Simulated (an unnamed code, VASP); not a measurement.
**MgS: VASP beside the unnamed code**

```
Mg S
1.0
     0.00000    2.56485    2.56485
     2.56485    0.00000    2.56485
     2.56485    2.56485    0.00000
Mg S
1 1
Direct
  0.00000 0.00000 0.00000
  0.50000 0.50000 0.50000
```

Alike in both runs: functional LDA; k mesh 8 × 8 × 8; occupations gaussian, width 0.02 eV; no spin polarisation.

The unnamed code relaxed the structure, and its values are those at the end. VASP's run is a single point on that final structure, the one shown.

```csv
,VASP,unnamed code
version,VASP 6.6.1,unnamed code
potentials or method,"VASP PAW LDA potentials, release 64 (Mg, S), cutoff 600 eV","scalar-relativistic, plane waves, PAW"
valence electrons in the cell,8,16
```

The unnamed code gave:

- gap on the k mesh at the Fermi level (eV): 2.65
- least direct gap on the mesh (eV): 3.82
- pressure (GPa): 0.0

Estimate VASP's values.

gap on the k mesh at the Fermi level (eV): 2.65; least direct gap on the mesh (eV): 3.84; pressure (GPa): -0.6.

LDA's correlation is that of Perdew and Zunger in VASP and of Perdew and Wang (1992) in the unnamed code. VASP's potentials hold 8 valence electrons a cell and the unnamed code's 16, so a difference there can come from the potentials and not from the codes.

Run times:

- unnamed code: 1.1 s of wall time on 4 threads of an Intel Xeon Platinum 8488C (Sapphire Rapids), started by `dft run input.yaml --threads 4 --pin off --max-ram 10240MiB --backend cpu --events-out ev --progress --plain --runs-dir out`.

Each run was timed once on a host shared with other jobs, which can slow it. The unnamed code's time covers its whole relaxation, of 5 steps. The unnamed code was a development build. These times show the scale of the cost.
